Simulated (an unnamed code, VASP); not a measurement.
Two plane-wave programs on Al

```
Al
1.0
     9.25499    0.00000    0.00000
     0.00000    2.80515    0.00000
     0.00000    0.00000    2.89684
Al
4
Direct
  0.75000 0.50000 0.49948
  0.25000 0.50000 0.50052
  0.00000 0.50000 0.00000
  0.50000 0.50000 0.00000
```

Alike in both runs: functional PBE; k mesh 4 × 6 × 6; occupations gaussian, width 0.1 eV; no spin polarisation.

The unnamed code relaxed the structure, and its values are those at the end. VASP's run is a single point on that final structure, the one shown.

|  | VASP | unnamed code |
| --- | --- | --- |
| version | VASP 6.6.1 | unnamed code |
| potentials or method | VASP PAW PBE potentials, release 64 (Al) | scalar-relativistic, plane waves, PAW |
| plane-wave cutoff (eV) | 520 | 420 |
| valence electrons in the cell | 12 | 12 |

The unnamed code gave:

```
gap on the k mesh at the Fermi level (eV) : none
pressure (GPa)                            : 0.2
```

Problem. Estimate VASP's values.

Solution. gap on the k mesh at the Fermi level (eV): none; pressure (GPa): 0.1.

A gap of «none» marks a metal or a gap that the smearing closes.

The k mesh is coarse, so the values compare programs but aren't converged.

Run times:

- unnamed code: 29 s of wall time on 1 thread of an Arm Neoverse V1, started by `dft run input.yaml --threads 1 --pin off --max-ram 2560MiB --backend cpu --events-out ev --progress --plain --runs-dir out`.

Each run was timed once on a shared host, so it is rough. The unnamed code's time covers its whole relaxation, of 12 steps. The unnamed code was a development build.
